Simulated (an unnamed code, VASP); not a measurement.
**Li2O in VASP and in the unnamed code**

```
Li O
1.0
     0.00000    2.27429    2.27429
     2.27429    0.00000    2.27429
     2.27429    2.27429    0.00000
Li O
2 1
Direct
  0.25000 0.25000 0.25000
  0.75000 0.75000 0.75000
  0.00000 0.00000 0.00000
```

Change from the starting cell: mode 4 frozen in at +0.000 Å, equal normal strain along x, y and z -0.0167.

Alike in both runs: task single point; functional PBE; k mesh 8 × 8 × 8; occupations gaussian, width 0.05 eV; no spin polarisation.

|  | VASP | unnamed code |
| --- | --- | --- |
| version | VASP 6.6.1 | unnamed code |
| potentials or method | VASP PAW PBE potentials, release 64 (Li_sv, O), cutoff 750 eV | scalar-relativistic, plane waves, PAW |
| valence electrons in the cell | 12 | 12 |

```tsv
	VASP	unnamed code	unnamed code less VASP
gap on the k mesh at the Fermi level (eV)	5.07	5.08	+0.014
least direct gap on the mesh (eV)	5.62	5.62	-0.002
pressure (GPa)	4.2	4.4	+0.25
```

Run times:

|  | VASP | unnamed code |
| --- | --- | --- |
| wall time | not given | 0.64 s |
| run on | 1 core | 1 thread |
| processor | Intel Xeon 6975P-C (Granite Rapids) | Arm Neoverse V2 |
| launch command | `mpirun -np 1 vasp_std > vasp.out` | `dft run input.yaml --threads 1 --pin off --max-ram 2048MiB --backend cpu --events-out ev --progress --plain --runs-dir out` |

Each time is that of a single run on a shared host, so it is rough. A run may also have computed things that aren't shown. The unnamed code was a development build. These times show the scale of the cost.
